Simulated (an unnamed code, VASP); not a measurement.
## HfO2 in VASP and in the unnamed code

INCAR

```
SYSTEM = HfO2
  PREC = Accurate
  ENCUT = 600
  EDIFF = 1E-6
  ISMEAR = 0
  SIGMA = 0.1
  LREAL = .FALSE.
  LASPH = .TRUE.
  NELM = 80
  ALGO = Normal
  ISIF = 3
  LWAVE = .FALSE.
  LCHARG = .FALSE.
  GGA = PE
  IBRION = 2
  NSW = 80
  EDIFFG = -0.05
```

The input KPOINTS:

```
regular mesh
0
G
  6 6 6
  0 0 0
```

The input POSCAR:

```
HfO2
1.0
   -2.9102290756      2.9102290756      4.2682423711
    2.9102290756     -2.9102290756      4.2682423711
    2.9102290756      2.9102290756     -4.2682423711
Hf O
2 4
Direct
    0.0000000000      0.0000000000      0.0000000000
    0.7500000000      0.2500000000      0.5000000000
    0.3750000000      0.2174786141      0.3424786141
    0.9674786141      0.6250000000      0.8424786141
    0.7825213859      0.1250000000      0.1575213859
    0.8750000000      0.0325213859      0.6575213859
```

Input for the unnamed code:

```yaml
crystal:
  lattice:
    - [-2.9102290756, 2.9102290756, 4.2682423711]
    - [2.9102290756, -2.9102290756, 4.2682423711]
    - [2.9102290756, 2.9102290756, -4.2682423711]
  atoms:
    - { symbol: Hf, position: [0.0, 0.0, 0.0] }
    - { symbol: Hf, position: [0.75, 0.25, 0.5] }
    - { symbol: O, position: [0.375, 0.2174786141, 0.3424786141] }
    - { symbol: O, position: [0.9674786141, 0.625, 0.8424786141] }
    - { symbol: O, position: [0.7825213859, 0.125, 0.1575213859] }
    - { symbol: O, position: [0.875, 0.0325213859, 0.6575213859] }
basis:
  ecutwfc: 420
kpoints:
  mp_grid: { grid: [6, 6, 6] }
hamiltonian:
  xc: pbe
scf:
  occupations: { method: gaussian, width: 0.1 }
output:
  forces: true
  stress: true
  eigenvalues: true
relax:
  adjacent_minimum: "off"
  f_tol: 0.05
  max_steps: 60
  cell: { stress_tol: 0.5 }
```

Alike in both runs: task relaxation of cell and atoms; functional PBE; k mesh 6 × 6 × 6; occupations gaussian, width 0.1 eV; no spin polarisation.

|  | VASP | unnamed code |
| --- | --- | --- |
| version | VASP 6.6.1 | unnamed code |
| potentials or method | VASP PAW PBE potentials, release 64 (Hf_pv, O), cutoff 600 eV | scalar-relativistic, plane waves, PAW |
| valence electrons in the cell | 44 | 76 |

```csv
,VASP,unnamed code,unnamed code less VASP
"gap on the k mesh at the Fermi level, each at its own relaxed structure (eV)",4.56,4.53,-0.031
relaxed volume (Å³/atom),30.22,30.59,+0.362
relaxed cell length with the largest relative difference (Å),6.345,6.384,+0.0392
```

VASP's potentials hold 44 valence electrons a cell and the unnamed code's 76, so a difference there can come from the potentials and not from the codes.

Neither program's run includes spin-orbit coupling. Noted on VASP's run: the volume moved by over 15 %.

Time and hardware:

- unnamed code: 234 s of wall time on 1 thread of an Arm Neoverse V2, started by `dft run input.yaml --threads 1 --pin off --max-ram 2560MiB --backend cpu --events-out ev --progress --plain --runs-dir out`.

Each run was timed once on a shared host, so it is rough. The unnamed code's time covers its whole relaxation, of 12 steps. The unnamed code was a development build. These times show the scale of the cost.
